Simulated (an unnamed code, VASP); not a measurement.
**Tl2Te2O: VASP beside the unnamed code**

```
Tl Te O
1.0
     3.75928    0.00000    0.00000
    -1.87964    3.25564    0.00000
     0.00000    0.00000   10.11297
Tl Te O
2 2 1
Direct
  0.66667 0.33333 0.13944
  0.33333 0.66667 0.86056
  0.33333 0.66667 0.39408
  0.66667 0.33333 0.60592
  0.00000 0.00000 0.00000
```

Alike in both runs: functional PBE; dispersion D3(BJ); k mesh 6 × 6 × 2; occupations gaussian, width 0.1 eV; no spin polarisation.

The unnamed code relaxed the structure, and its values are those at the end. VASP's run is a single point on that final structure, the one shown.

```csv
,VASP,unnamed code
version,VASP 6.6.1,unnamed code
potentials or method,"VASP PAW PBE potentials, release 64 (Tl_d, Te, O)","scalar-relativistic, plane waves, PAW"
plane-wave cutoff (eV),520,420
valence electrons in the cell,44,64
```

```csv
,VASP,unnamed code,unnamed code less VASP
gap on the k mesh at the Fermi level (eV),none,none,-
pressure (GPa),-0.2,-0.1,+0.05
rms of the force components (eV/Å),0.008,0.010,+0.0015
```

A gap of «none» marks a metal or a gap that the smearing closes. VASP's potentials hold 44 valence electrons a cell and the unnamed code's 64, so a difference there can come from the potentials and not from the codes.

Spin-orbit coupling is off throughout.

Time and hardware:

|  | VASP | unnamed code |
| --- | --- | --- |
| wall time | not given | 112 s |
| run on | 1 core | 1 thread |
| processor | virtual AMD Turin | Intel Xeon at 2.5 GHz (Skylake/Cascade Lake) |
| launch command | `mpirun -np 1 vasp_std > vasp.out` | `dft run input.yaml --threads 1 --pin off --max-ram 2560MiB --backend cpu --events-out ev --progress --plain --runs-dir out` |

Each time is that of a single run on a host shared with other jobs, which can slow it. The unnamed code's time covers its whole relaxation, of 10 steps. The unnamed code was a development build.
